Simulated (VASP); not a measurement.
Input of a VASP 6.6.1 run:

File INCAR:

```
PREC = Accurate
ENCUT = 520
EDIFF = 1E-6
ISMEAR = -1
SIGMA = 0.02
LREAL = F
LASPH = T
NELM = 100
ALGO = Normal
ISIF = 2
LWAVE = F
LCHARG = F
GGA = PE
NBANDS = 11
```

File KPOINTS:

```
regular mesh
0
Gamma
  10 10 10
```

The input POSCAR:

```
BeS
1.0
    0.0220824410      2.4320456090      2.4320456090
    2.4320456090      0.0220824410      2.4320456090
    2.4320456090      2.4320456090      0.0220824410
Be S
1 1
Direct
    0.0004606679      0.0004606679      0.0004606679
    0.2495393321      0.2495393321      0.2495393321
```

Potentials or basis: VASP PAW PBE potentials, release 64 (Be, S).

The run is started by

```sh
$ cat potpaw_PBE.64/Be/POTCAR potpaw_PBE.64/S/POTCAR > POTCAR
$ mpirun -np 1 vasp_std > vasp.out
```

Question: Estimate the largest force.

Answer: 0.005 eV/Å.

Question: What does it give for the pressure?

Answer: 2.1 GPa.

Question: Predict the band gap on the k mesh.

Answer: 3.06 eV, indirect (least direct gap 5.46 eV).

Stress tensor (GPa, compression positive):
```
 2.06 -0.79 -0.79
-0.79  2.06 -0.79
-0.79 -0.79  2.06
```

Caveat: the cell differs from its parent crystal (epitaxial 111 strain -1.0%). A k mesh can miss the band edges.

The PBE single point behind this (2 atoms in its input) took 32 s (wall time) on one MPI rank of Intel Xeon 6975P-C. The host was shared with other jobs.
